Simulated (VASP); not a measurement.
A run of VASP 6.6.1 is set up as follows.

File INCAR:

```
  PREC = Accurate
  ENCUT = 520
  EDIFF = 1E-6
  ISMEAR = -1
  SIGMA = 0.1
  LREAL = False
  LASPH = True
  NELM = 100
  ALGO = Normal
  ISIF = 2
  LWAVE = False
  LCHARG = False
  GGA = RP
  NBANDS = 12
```

The input KPOINTS:

```
Automatic mesh
0
Gamma
  12 12 12
```

File POSCAR:

```
La
1.0
   -2.1239502685      2.1239502685      2.1239502685
    2.1239502685     -2.1239502685      2.1239502685
    2.1239502685      2.1239502685     -2.1239502685
La
1
Direct
    0.0000000000      0.0000000000      0.0000000000
```

Potentials or basis: VASP PAW PBE potentials, release 64 (La).

Launch:

```bash
$ cat potpaw_PBE.64/La/POTCAR > POTCAR
$ mpirun -np 1 vasp_std > vasp.out
```

Predict the pressure.

1.1 GPa.

Predict the band gap on the k mesh.

zero (an odd number of electrons rules out a gap without spin polarisation).

Caveat: the PAW data sets were made with another functional, which shifts forces and pressure a little; spin-orbit coupling is left out, which moves the levels of the heavy elements.

Timing: the RPBE single point behind this needed 68 s of wall time on one MPI rank of Intel Xeon Platinum 8259CL (Skylake/Cascade Lake). The host was shared with other jobs, which can slow a run.
